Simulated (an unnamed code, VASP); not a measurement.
**W in VASP and in the unnamed code**

The input POSCAR:

```
W
1.0
   -1.5841843287      1.5762634071      1.5762634071
    1.5841843287     -1.5921052503      1.5921052503
    1.5841843287      1.5921052503     -1.5921052503
W
1
Direct
    0.0000000000      0.0000000000      0.0000000000
```

File INCAR.step1:

```
SYSTEM = W
PREC = Accurate
ENCUT = 520
ISMEAR = 0
SIGMA = 0.15
LREAL = .False.
LASPH = .True.
NELM = 60
NBANDS = 13
GGA = PE
ALGO = Normal
EDIFF = 1E-4
LWAVE = .True.
LCHARG = .False.
```

Contents of INCAR.step2:

```
SYSTEM = W
PREC = Accurate
ENCUT = 520
EDIFF = 1E-6
ISMEAR = 0
SIGMA = 0.15
LREAL = .False.
LASPH = .True.
NELM = 60
ALGO = Normal
ISIF = 2
LWAVE = .False.
LCHARG = .False.
METAGGA = R2SCAN
LMIXTAU = .True.
NBANDS = 13
ISTART = 1
```

Contents of KPOINTS:

```
regular mesh
0
Gamma
  26 26 26
  0 0 0
```

Input for the unnamed code:

```yaml
crystal:
  lattice:
    - [-1.5841843287, 1.5762634071, 1.5762634071]
    - [1.5841843287, -1.5921052503, 1.5921052503]
    - [1.5841843287, 1.5921052503, -1.5921052503]
  atoms:
    - { symbol: W, position: [0.0, 0.0, 0.0] }
basis:
  ecutwfc: 500
kpoints:
  mp_grid: { grid: [26, 26, 26] }
hamiltonian:
  xc: r2scan
scf:
  occupations: { method: gaussian, width: 0.15 }
output:
  forces: true
  stress: true
  eigenvalues: true
```

Change from the starting cell: strain -0.0100 x Voigt [0, 0, 0, 1, 0, 0], atoms carried along.

Alike in both runs: task single point; functional r2SCAN; k mesh 26 × 26 × 26; occupations gaussian, width 0.15 eV; no spin polarisation.

|  | VASP | unnamed code |
| --- | --- | --- |
| version | VASP 6.6.1 | unnamed code |
| potentials or method | VASP PAW PBE potentials, release 64 (W_sv) | scalar-relativistic, plane waves, PAW |
| plane-wave cutoff (eV) | 520 | 500 |
| valence electrons in the cell | 14 | 14 |

The unnamed code gave:

- gap on the k mesh at the Fermi level (eV): none
- pressure (GPa): 0.1
- traceless stress, the component that is largest in VASP (GPa): 1.51

What did VASP give for the same quantities?

gap on the k mesh at the Fermi level (eV): none; pressure (GPa): 1.4; traceless stress, the component that is largest in VASP (GPa): 1.54.

VASP's potentials were made for PBE, not for r2SCAN. A gap of «none» marks a metal or a gap that the smearing closes.

Neither program's run includes spin-orbit coupling.

Cost of the runs:

|  | VASP | unnamed code |
| --- | --- | --- |
| wall time | not given | 129 s |
| run on | 1 core | 1 thread |
| processor | Intel Xeon 6975P-C (Granite Rapids) | Intel Xeon at 2.5 GHz (Skylake/Cascade Lake) |
| launch command | `mpirun -np 1 vasp_std > vasp.out` | `dft run input.yaml --threads 1 --pin off --max-ram 2560MiB --backend cpu --events-out ev --progress --plain --runs-dir out` |

Each time is that of a single run on a shared host, so it is rough. A time includes anything else that the run computed. The unnamed code was a development build.
